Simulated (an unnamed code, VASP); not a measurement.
**CuWO2 in VASP and in the unnamed code**

Contents of POSCAR:

```
CuWO2
1.0
    3.6563042300      0.0000000000      0.0000000000
    0.0000000000      7.3126084500      0.0000000000
    0.0000000000      0.0000000000      3.0126741800
W Cu O
2 2 4
Direct
    0.5000000000      0.2500000000      0.5000000000
    0.5000000000      0.7500000000      0.5000000000
    0.0000000000      0.0000000000      0.0000000000
    0.0000000000      0.5000000000      0.0000000000
    0.0000000000      0.2500000000      0.0000000000
    0.0000000000      0.7500000000      0.0000000000
    0.5000000000      0.0000000000      0.0000000000
    0.5000000000      0.5000000000      0.0000000000
```

File INCAR.step1:

```
PREC = Accurate
ENCUT = 610
EDIFF = 1E-6
ISMEAR = -5
SIGMA = 0.1
LREAL = F
LASPH = T
NELM = 200
ALGO = Normal
ISIF = 2
LWAVE = F
LCHARG = T
ISPIN = 2
MAGMOM = -1 -1 1 1 0 0 0 0
LMAXMIX = 4
LDAU = T
LDAUTYPE = 2
LDAUL = -1 2 -1
LDAUU = 0 6.66 0
LDAUJ = 0 0 0
LDAUPRINT = 1
GGA = PE
NBANDS = 59
GGA_COMPAT = F
NEDOS = 2001
LORBIT = 11
```

The input KPOINTS.step1:

```
regular mesh
0
Gamma
  5 3 6
```

File INCAR.step2:

```
PREC = Accurate
ENCUT = 610
EDIFF = 1E-6
ISMEAR = -5
SIGMA = 0.1
LREAL = F
LASPH = T
NELM = 200
ALGO = Normal
ISIF = 2
LWAVE = F
LCHARG = F
ISPIN = 2
MAGMOM = -1 -1 1 1 0 0 0 0
LORBIT = 10
LMAXMIX = 4
LDAU = T
LDAUTYPE = 2
LDAUL = -1 2 -1
LDAUU = 0 6.66 0
LDAUJ = 0 0 0
LDAUPRINT = 1
GGA = PE
NBANDS = 59
NEDOS = 1001
ICHARG = 11
GGA_COMPAT = F
```

KPOINTS.step2

```
regular mesh
0
Gamma
  8 5 9
```

Input for the unnamed code:

```yaml
crystal:
  lattice:
    - [3.65630423, 0.0, 0.0]
    - [0.0, 7.31260845, 0.0]
    - [0.0, 0.0, 3.01267418]
  atoms:
    - { symbol: W, position: [0.5, 0.25, 0.5], spin: -1.0 }
    - { symbol: W, position: [0.5, 0.75, 0.5], spin: -1.0 }
    - { symbol: Cu, position: [0.0, 0.0, 0.0], spin: 1.0 }
    - { symbol: Cu, position: [0.0, 0.5, 0.0], spin: 1.0 }
    - { symbol: O, position: [0.0, 0.25, 0.0] }
    - { symbol: O, position: [0.0, 0.75, 0.0] }
    - { symbol: O, position: [0.5, 0.0, 0.0] }
    - { symbol: O, position: [0.5, 0.5, 0.0] }
kpoints:
  mp_grid: { grid: [5, 3, 6], shift: [0, 0, 0] }
  band_path:
    path:
      - [0.0, 0.0, 0.0]
      - [0.0, 1.0, 0.0]
      - [0.5, 1.0, 0.0]
      - [0.0, 0.0, 0.0]
      - [0.0, 0.0, 0.5]
      - [0.0, 1.0, 0.5]
      - [0.5, 1.0, 0.5]
      - [0.0, 0.0, 0.5]
      - [0.0, 1.0, 0.0]
      - [0.0, 1.0, 0.5]
      - [0.5, 1.0, 0.0]
    npoints: 6
magnetization:
  spin_polarized: true
scf:
  occupations: { method: tetrahedron }
  lower_state_search: "off"
  max_iter: 200
hamiltonian:
  pseudopotentials: { kind: paw }
  xc: pbe
  hubbard:
    projectors: all-electron-ortho-atomic
    sites: [{ species: Cu, l: d, u_eff: 6.66 }]
basis:
  ecutwfc: 420
  fft_grid_basis: typed
output:
  forces: true
  stress: true
  eigenvalues: true
  bader: true
  populations: true
  elf: true
  write_potential: true
  volumetric_format: npy
  dos:
    e_range: [-12, 8]
    de: 0.05
    projected: { site_lists: { Cu: [Cu], O: [O], W: [W] } }
checkpoint:
  read: saved_state
```

Alike in both runs: task density of states; functional PBE; k mesh 5 × 3 × 6; occupations tetrahedron; collinear spin; Hubbard terms Cu d U = 6.66 eV.

|  | VASP | unnamed code |
| --- | --- | --- |
| version | VASP 6.6.1 | unnamed code |
| potentials or method | VASP PAW PBE potentials, release 64 (W_sv, Cu_sv_GW, O), cutoff 610 eV | PAW plane waves |
| valence electrons in the cell | 90 | 90 |

```csv
,VASP,unnamed code,unnamed code less VASP
net moment per atom (μB),0.42,0.42,0.000
size of the moment on the site where the two differ most (μB),1.39,1.07,-0.321
```

Site moments also hang on the region over which each program counts them. The programs project onto different local orbitals, so the same U acts differently, and such runs can settle in different states. The unnamed code's warnings: band table not solved further, filled band counts differ across k points, product built on unsolved table, seeded moment not kept, stability check not made, tetrahedron derivatives may miss energy slope.

Neither program's run includes spin-orbit coupling.
